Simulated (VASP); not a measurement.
# WS2 in VASP: a series of runs, part 2 of 2

VASP 6.6.1. The steps go on from the part before.

## Step 4: Single point, PBE (biaxial strain in the a-b plane: -6.0 %)

File INCAR:

```
PREC     = Accurate       # precision mode
ENCUT    = 520            # plane-wave cutoff, eV
EDIFF    = 1E-6           # SCF threshold, eV
ISMEAR   = 0              # smearing method
SIGMA    = 0.02           # smearing width, eV
LREAL    = F              # projectors in reciprocal space
LASPH    = T              # aspherical terms in the spheres
NELM     = 80             # most SCF steps
ALGO     = Normal         # electronic algorithm
ISIF     = 2              # what is computed and relaxed
LWAVE    = F              # write WAVECAR
LCHARG   = F              # write CHGCAR
GGA      = PE             # functional
NBANDS   = 35             # bands
```

File KPOINTS:

```
regular mesh
0
Gamma
  12 12 2
```

File POSCAR:

```
WS2
1.0
    2.9965086469      0.0000000000      0.0000000000
   -1.4982543235      2.5950526109      0.0000000000
    0.0000000000      0.0000000000     15.4066522764
W S
2 4
Direct
    0.3333333333      0.6666666667      0.2500000000
    0.6666666667      0.3333333333      0.7500000000
    0.3333333333      0.6666666667      0.6437681868
    0.6666666667      0.3333333333      0.1437681868
    0.3333333333      0.6666666667      0.8562318132
    0.6666666667      0.3333333333      0.3562318132
```

Potentials or basis: VASP PAW PBE potentials, release 64 (W_sv, S).

Command:

```console
> cat potpaw_PBE.64/W_sv/POTCAR potpaw_PBE.64/S/POTCAR > POTCAR
> mpirun -np 1 vasp_std > vasp.out
```

OUTCAR:

```text
PREC = Accurate
   ENCUT = 520
   EDIFF = 1E-6
   ISMEAR = 0
   LREAL = F
   LASPH = T
   NELM = 80
   ISIF = 2
   GGA = PE

 ion  position               nearest neighbor table
   1  0.333  0.667  0.250-   4 2.38   6 2.38   4 2.38   6 2.38   4 2.38   6 2.38
   2  0.667  0.333  0.750-   3 2.38   5 2.38   3 2.38   5 2.38   3 2.38   5 2.38
   3  0.333  0.667  0.644-   2 2.38   2 2.38   2 2.38
   4  0.667  0.333  0.144-   1 2.38   1 2.38   1 2.38
   5  0.333  0.667  0.856-   2 2.38   2 2.38   2 2.38
   6  0.667  0.333  0.356-   1 2.38   1 2.38   1 2.38

  LATTYP: Found a hexagonal cell.
 ALAT       =     2.9965086469
 C/A-ratio  =     5.1415343962

  Lattice vectors:

 A1 = (   2.9965086469,   0.0000000000,   0.0000000000)
 A2 = (  -1.4982543235,   2.5950526109,   0.0000000000)
 A3 = (   0.0000000000,   0.0000000000,  15.4066522764)

Analysis of symmetry for initial positions (statically):
=====================================================================
 Subroutine PRICEL returns:
 Original cell was already a primitive cell.

 Routine SETGRP: Setting up the symmetry group for a
 hexagonal supercell.

 Subroutine GETGRP returns: Found 24 space group operations
 (whereof 12 operations were pure point group operations)
 out of a pool of 24 trial point group operations.

The static configuration has the point symmetry D_3d.
 The point group associated with its full space group is D_6h.

Analysis of symmetry for dynamics (positions and initial velocities):
=====================================================================
 Subroutine PRICEL returns:
 Original cell was already a primitive cell.

 Routine SETGRP: Setting up the symmetry group for a
 hexagonal supercell.

 Subroutine GETGRP returns: Found 24 space group operations
 (whereof 12 operations were pure point group operations)
 out of a pool of 24 trial point group operations.

The dynamic configuration has the point symmetry D_3d.
 The point group associated with its full space group is D_6h.

 Subroutine INISYM returns: Found 24 space group operations
 (whereof 12 operations are pure point group operations),
 and found     1 'primitive' translations

----------------------------------------------------------------------------------------

                                     Primitive cell

  volume of cell :     119.8036

  direct lattice vectors                    reciprocal lattice vectors
     2.996508647  0.000000000  0.000000000     0.333721713  0.192674321  0.000000000
    -1.498254324  2.595052611  0.000000000     0.000000000  0.385348642  0.000000000
     0.000000000  0.000000000 15.406652276     0.000000000  0.000000000  0.064907027

  length of vectors
     2.996508647  2.996508647 15.406652276     0.385348642  0.385348642  0.064907027

  position of ions in fractional coordinates (direct lattice)
     0.333333333  0.666666667  0.250000000
     0.666666667  0.333333333  0.750000000
     0.333333333  0.666666667  0.643768187
     0.666666667  0.333333333  0.143768187
     0.333333333  0.666666667  0.856231813
     0.666666667  0.333333333  0.356231813

  ion indices of the primitive-cell ions
   primitive index   ion index
[... 26 lines left out ...]
     0.000000000  0.000000000  0.000000000

 Subroutine IBZKPT returns following result:
 ===========================================

 Found     38 irreducible k-points:

 Following reciprocal coordinates:
            Coordinates               Weight
  0.000000  0.000000  0.000000      1.000000
  0.083333 -0.000000  0.000000      6.000000
  0.166667  0.000000  0.000000      6.000000
  0.250000 -0.000000  0.000000      6.000000
  0.333333  0.000000  0.000000      6.000000
  0.416667 -0.000000  0.000000      6.000000
[... 16 lines left out ...]
  0.250000 -0.000000  0.500000      6.000000
  0.333333  0.000000  0.500000      6.000000
 [... further k-points ...]
   k-points           NKPTS =     38   k-points in BZ     NKDIM =     38   number of bands    NBANDS=     35
   number of dos      NEDOS =    301   number of ions     NIONS =      6
   total plane-waves  NPLWV =  69120
   dimension x,y,z NGX =    24 NGY =   24 NGZ =  120
   dimension x,y,z NGXF=    48 NGYF=   48 NGZF=  240
   ions per type =               2   4
   NGX,Y,Z   is equivalent  to a cutoff of  13.32, 13.32, 12.95 a.u.
   NGXF,Y,Z  is equivalent  to a cutoff of  26.63, 26.63, 25.90 a.u.
 SYSTEM =  unknown system
   PREC   = accura    normal or accurate (medium, high low for compatibility)
   ISTART =      0    job   : 0-new  1-cont  2-samecut
   ICHARG =      2    charge: 1-file 2-atom 10-const
   ISPIN  =      1    spin polarized calculation?
   LNONCOLLINEAR =      F non collinear calculations
   LSORBIT =      F    spin-orbit coupling
   LASPH  =      T    aspherical Exc in radial PAW
   ENCUT  =  520.0 eV  38.22 Ry    6.18 a.u.   5.57  5.57 28.65*2*pi/ulx,y,z
   NELM   =     80;   NELMIN=  2; NELMDL= -5     # of ELM steps
   EDIFF  = 0.1E-05   stopping-criterion for ELM
   LREAL  =      F    real-space projection
   EDIFFG = 0.1E-04   stopping-criterion for IOM
   NSW    =      0    number of steps for IOM
   IBRION =     -1    ionic relax: 0-MD 1-quasi-New 2-CG
   NFREE  =      0    steps in history (QN), initial steepest desc. (CG)
   ISIF   =      2    stress and relaxation
   ISYM   =      2    0-nonsym 1-usesym 2-fastsym
   POTIM  = 0.5000    time-step for ionic-motion
   TEBEG  =    0.0;   TEEND  =   0.0 temperature during run
   PSTRESS=    0.0 pullay stress
   NELECT =      52.0000    total number of electrons
   NUPDOWN=      -1.0000    fix difference up-down
   EMIN   =  10.00;   EMAX   =-10.00  energy-range for DOS
   EFERMI =   0.00;   METHOD = LEGACY
   ISMEAR =     0;   SIGMA  =   0.02  broadening in eV -4-tet -1-fermi 0-gaus
   EFERMI_NEDOS =   21; number of points for ismear=-14 and -15
   IALGO  =     38    algorithm
   IMIX   =      4    mixing-type and parameters
     AMIX     =   0.40;   BMIX     =  1.00
     AMIX_MAG =   1.60;   BMIX_MAG =  1.00
  volume/ion in A,a.u.               =      19.97       134.75
  Fermi-wavevector in a.u.,A,eV,Ry     =   1.239517  2.342348 20.904036  1.536403
  Thomas-Fermi vector in A             =   2.373997
   LORBIT       =      0    0 simple, 1 ext, 2 COOP (PROOUT), +10 PAW based schemes
   GGA     = PE    functional components
   LHFCALC =     F    Hartree Fock is set to
   AEXX    =    0.0000 exact exchange contribution
   IVDW    =     0    specifies the selected vdW correction
   LEPSILON=     F    determine dielectric tensor
   LRPA    =     F    only Hartree local field effects (RPA)
 non-spin polarized calculation
 Gauss-broadening in eV      SIGMA  =   0.02
  energy-cutoff  :      520.00
  volume of cell :      119.80
 maximum number of plane-waves:      3273
 NGX is ok and might be reduce to    24

 number of electron      52.0000001 magnetization

 Free energy of the ion-electron system (eV)
  ---------------------------------------------------
  ext. energy  EPLUGINS =         0.00000000
  ---------------------------------------------------
  free energy    TOTEN  =       -46.56680324 eV

  energy without entropy =      -46.56680324  energy(sigma->0) =      -46.56680324

 E-fermi :   5.5954     XC(G=0):  -9.8522

 val. band max:        5.4524380198   @ k =   0.3333   0.3333   0.0000
 cond. band min:       6.9491895171   @ k =   0.1667   0.1667   0.0000
 fundamental gap:      1.4967514973
 Fermi energy:         5.5953997769

 k-point     1 :       0.0000    0.0000    0.0000
  band No.  band energies     occupation
      1     -68.3447      2.00000
      2     -68.3447      2.00000
      3     -32.7345      2.00000
      4     -32.7345      2.00000
      5     -32.3355      2.00000
      6     -32.3355      2.00000
[... 901 lines left out ...]
     34      10.2827      0.00000
     35      12.2279      0.00000

 [... further k-points ...]
[... 5 lines left out ...]
  --------------------------------------------------------------------------------------
  -------------------------------------------------------------------------------------
  Total       13.5979815     13.5979815      0.8957848     -0.0000000     -0.0000000     -0.0000000
  in kB      181.8507291    181.8507291     11.9796537     -0.0000000     -0.0000000     -0.0000000
  external PRESSURE =     125.2270373 kB  Pullay stress =       0.0000000 kB

 VOLUME and BASIS-vectors are now :
 -----------------------------------------------------------------------------
  energy-cutoff  :      520.00
  volume of cell :      119.80
      direct lattice vectors                 reciprocal lattice vectors
     2.996508647  0.000000000  0.000000000     0.333721713  0.192674321  0.000000000
    -1.498254324  2.595052611  0.000000000     0.000000000  0.385348642  0.000000000
     0.000000000  0.000000000 15.406652276     0.000000000  0.000000000  0.064907027

 POSITION                                       TOTAL-FORCE (eV/Angst)
 -----------------------------------------------------------------------------------
     -0.00000      1.73004      3.85166        -0.000000     -0.000000     -0.000000
      1.49825      0.86502     11.55499         0.000000      0.000000     -0.000000
     -0.00000      1.73004      9.91831        -0.000000     -0.000000     -0.143141
      1.49825      0.86502      2.21499         0.000000     -0.000000     -0.143141
     -0.00000      1.73004     13.19167        -0.000000      0.000000      0.143141
      1.49825      0.86502      5.48834         0.000000      0.000000      0.143141
 -----------------------------------------------------------------------------------
    total drift:                               -0.000000      0.000000     -0.000000

  FREE ENERGIE OF THE ION-ELECTRON SYSTEM (eV)
  ---------------------------------------------------
  free  energy   TOTEN  =       -46.5668032358 eV

  energy  without entropy=      -46.5668032358  energy(sigma->0) =      -46.56680324
```

Run time: 65 s. Hardware: 1 thread of Intel Xeon 6975P-C (Granite Rapids), shared host; peak memory 0.3 GiB.

What came out:

```
Free energy            : -46.5668 eV
Pressure               : 12.5 GPa
Largest force          : 0.143 eV/Å
Band gap on the k mesh : 1.50 eV (least direct gap 2.37 eV)
```

Forces on the atoms (eV/Å):
```
W    0.000  0.000  0.000
W    0.000  0.000  0.000
S    0.000  0.000 -0.143
S    0.000  0.000 -0.143
S    0.000  0.000  0.143
S    0.000  0.000  0.143
```

Levels at points of the mesh, in eV from the valence-band top:
| k point | band 24 | band 25 | band 26 | band 27 | band 28 | band 29 |
| --- | --- | --- | --- | --- | --- | --- |
| (0.00, 0.00, 0.00) | -1.00 | -1.00 | -0.70 | 3.35 | 3.35 | 3.35 |
| (0.50, 0.00, 0.00) | -1.12 | -0.73 | -0.73 | 3.43 | 3.54 | 3.84 |
| (0.00, 0.00, 0.50) | -1.00 | -0.88 | -0.88 | 3.35 | 3.35 | 3.35 |
| (0.50, 0.00, 0.50) | -1.13 | -0.73 | -0.73 | 3.49 | 3.49 | 3.84 |

Caveat: the cell differs from its parent crystal (biaxial strain in the a-b plane: -6.0 %); the stress differs along the axes, from 1 to 18 GPa; spin-orbit coupling is left out, which moves the levels of the heavy elements; this functional lacks dispersion, which binds layers or chains, so the pressure and a relaxed spacing across them are unreliable. A k mesh can miss the band edges.

## Step 5: Single point, PBE (biaxial strain in the a-b plane: -6.0 %, then relaxed in part)

File INCAR:

```
ALGO     = Normal         # electronic algorithm
EDIFF    = 1E-6           # SCF threshold, eV
ENCUT    = 520            # plane-wave cutoff, eV
GGA      = PE             # functional
ISIF     = 2              # what is computed and relaxed
ISMEAR   = 0              # smearing method
LASPH    = True           # aspherical terms in the spheres
LCHARG   = False          # write CHGCAR
LREAL    = False          # projectors in reciprocal space
LWAVE    = False          # write WAVECAR
NBANDS   = 35             # bands
NELM     = 100            # most SCF steps
PREC     = Accurate       # precision mode
SIGMA    = 0.02           # smearing width, eV
```

File KPOINTS:

```
k-points
0
Gamma
  12 12 2
```

File POSCAR:

```
WS2
1.0
    2.9965086469      0.0000000000      0.0000000000
   -1.4982543235      2.5950526109      0.0000000000
    0.0000000000      0.0000000000     15.4561184024
W S
2 4
Direct
    0.3333333333      0.6666666667      0.2500000000
    0.6666666667      0.3333333333      0.7500000000
    0.3333333333      0.6666666667      0.6436738748
    0.6666666667      0.3333333333      0.1436738748
    0.3333333333      0.6666666667      0.8563261252
    0.6666666667      0.3333333333      0.3563261252
```

Command:

```console
> cat potpaw_PBE.64/W_sv/POTCAR potpaw_PBE.64/S/POTCAR > POTCAR
> mpirun -np 1 vasp_std > vasp.out
```

Wall time 60 s (1 thread of Intel Xeon 6975P-C (Granite Rapids), shared host); peak memory 0.31 GiB.

It converged, with:

```yaml
Free_energy: -46.5688 eV
Pressure: 11.8 GPa
Largest_force: 0.005 eV/Å
Band_gap_on_the_k_mesh: 1.47 eV (least direct gap 2.33 eV)
```

Forces in eV/Å, atoms in the order of the input:
```
W    0.000  0.000  0.000
W    0.000  0.000  0.000
S    0.000  0.000 -0.005
S    0.000  0.000 -0.005
S    0.000  0.000  0.005
S    0.000  0.000  0.005
```

Stress tensor (GPa, compression positive):
```
17.68  0.00  0.00
 0.00 17.68  0.00
 0.00  0.00 -0.02
```

Levels at points of the mesh, in eV from the valence-band top:
```
           k point  band 24  band 25  band 26  band 27  band 28  band 29
(0.00, 0.00, 0.00)    -0.96    -0.96    -0.73     3.33     3.33     3.33
(0.50, 0.00, 0.00)    -1.13    -0.72    -0.71     3.40     3.52     3.85
(0.00, 0.00, 0.50)    -0.96    -0.91    -0.91     3.33     3.33     3.33
(0.50, 0.00, 0.50)    -1.13    -0.71    -0.71     3.46     3.46     3.85
```

Caveat: the cell differs from its parent crystal (biaxial strain in the a-b plane: -6.0 %, then relaxed in part); the stress differs along the axes, from -0 to 18 GPa; spin-orbit coupling is left out, which moves the levels of the heavy elements; this functional lacks dispersion, which binds layers or chains, so the pressure and a relaxed spacing across them are unreliable.

## Step 6: Single point, PBE (biaxial strain in the a-b plane: -4.0 %, then relaxed in part)

File INCAR:

```
SYSTEM = WS2
PREC     = Accurate       ! precision mode
ENCUT    = 520            ! plane-wave cutoff, eV
EDIFF    = 1E-7           ! SCF threshold, eV
ISMEAR   = 0              ! smearing method
SIGMA    = 0.02           ! smearing width, eV
LREAL    = .FALSE.        ! projectors in reciprocal space
LASPH    = .TRUE.         ! aspherical terms in the spheres
NELM     = 100            ! most SCF steps
ALGO     = Normal         ! electronic algorithm
ISIF     = 2              ! what is computed and relaxed
LWAVE    = .FALSE.        ! write WAVECAR
LCHARG   = .FALSE.        ! write CHGCAR
GGA      = PE             ! functional
NBANDS   = 35             ! bands
```

File KPOINTS:

```
regular mesh
0
G
  12 12 2
  0 0 0
```

File POSCAR:

```
WS2
1.0
    3.0602641500      0.0000000000      0.0000000000
   -1.5301320750      2.6502664962      0.0000000000
    0.0000000000      0.0000000000     15.2342124473
W S
2 4
Direct
    0.3333333333      0.6666666667      0.2500000000
    0.6666666667      0.3333333333      0.7500000000
    0.3333333333      0.6666666667      0.6437681868
    0.6666666667      0.3333333333      0.1437681868
    0.3333333333      0.6666666667      0.8562318132
    0.6666666667      0.3333333333      0.3562318132
```

Potentials or basis: VASP PAW PBE potentials, release 64 (W_sv, S).

Command:

```console
> cat potpaw_PBE.64/W_sv/POTCAR potpaw_PBE.64/S/POTCAR > POTCAR
> mpirun -np 1 vasp_std > vasp.out
```

Run time: 66 s. Hardware: 1 thread of Intel Xeon 6975P-C (Granite Rapids), shared host; peak memory 0.31 GiB.

Results (log left out):

```
Free energy            : -47.0256 eV
Pressure               : 7.3 GPa
Largest force          : 0.003 eV/Å
Band gap on the k mesh : 1.61 eV (least direct gap 2.43 eV)
```

Forces in eV/Å, atoms in the order of the input:
```
W    0.000  0.000  0.000
W    0.000  0.000  0.000
S    0.000  0.000 -0.003
S    0.000  0.000 -0.003
S    0.000  0.000  0.003
S    0.000  0.000  0.003
```

Stress tensor (GPa, compression positive):
```
10.92  0.00  0.00
 0.00 10.92  0.00
 0.00  0.00 -0.05
```

Levels at points of the mesh, in eV from the valence-band top:
```csv
k point,band 22,band 23,band 24,band 25,band 26,band 27,band 28,band 29,band 30,band 31
"(0.00, 0.00, 0.00)",-1.24,-1.24,-1.24,-0.82,-0.41,3.18,3.18,3.19,3.19,3.19
"(0.50, 0.00, 0.00)",-2.56,-1.09,-1.09,-0.94,-0.93,3.42,3.45,3.45,3.53,3.93
"(0.00, 0.00, 0.50)",-1.24,-1.24,-1.24,-0.59,-0.59,3.18,3.18,3.18,3.18,3.19
"(0.50, 0.00, 0.50)",-2.56,-1.09,-1.09,-0.93,-0.93,3.45,3.45,3.47,3.47,4.03
```

Caveat: the cell differs from its parent crystal (biaxial strain in the a-b plane: -4.0 %, then relaxed in part); the stress differs along the axes, from -0 to 11 GPa; spin-orbit coupling is left out, which moves the levels of the heavy elements; this functional lacks dispersion, which binds layers or chains, so the pressure and a relaxed spacing across them are unreliable. A k mesh can miss the band edges.

## Step 7: Summary

```csv
cell,gap on the mesh (eV),pressure (GPa),largest force (eV/Å)
"a = 3.060, b = 3.175, c = 15.024 Å, angles 90.0, 90.0, 118.8°, 6 atoms, atomic positions A",1.72,2.9,-
"a = 3.060, b = 3.181, c = 15.020 Å, angles 90.0, 90.0, 118.8°, 6 atoms, atomic positions B",1.74,2.8,0.16
"a = 2.997, b = 2.997, c = 15.407 Å, angles 90.0, 90.0, 120.0°, 6 atoms, atomic positions C",1.50,12.5,0.14
"a = 2.997, b = 2.997, c = 15.456 Å, angles 90.0, 90.0, 120.0°, 6 atoms, atomic positions D",1.47,11.8,-
"a = 3.060, b = 3.060, c = 15.234 Å, angles 90.0, 90.0, 120.0°, 6 atoms, atomic positions C",1.61,7.3,-
```

Alike in all rows: task single point; level PBE; potentials or basis VASP PAW PBE potentials, release 64 (W_sv, S); no spin polarisation; k mesh 12 × 12 × 2; cutoff (eV) 520; smearing gaussian 0.02 eV.

Caveats: spin-orbit coupling is left out, which moves the levels of the heavy elements; this functional lacks dispersion, which binds layers or chains, so the pressure and a relaxed spacing across them are unreliable (at least some runs); the stress differs along the axes, from -0 to 9 GPa (at least some runs); the stress differs along the axes, from 1 to 18 GPa (at least some runs); the stress differs along the axes, from -0 to 18 GPa (at least some runs); the stress differs along the axes, from -0 to 11 GPa (at least some runs).

Total energies depend on the potentials used, so only differences within one code and one set of settings carry meaning.
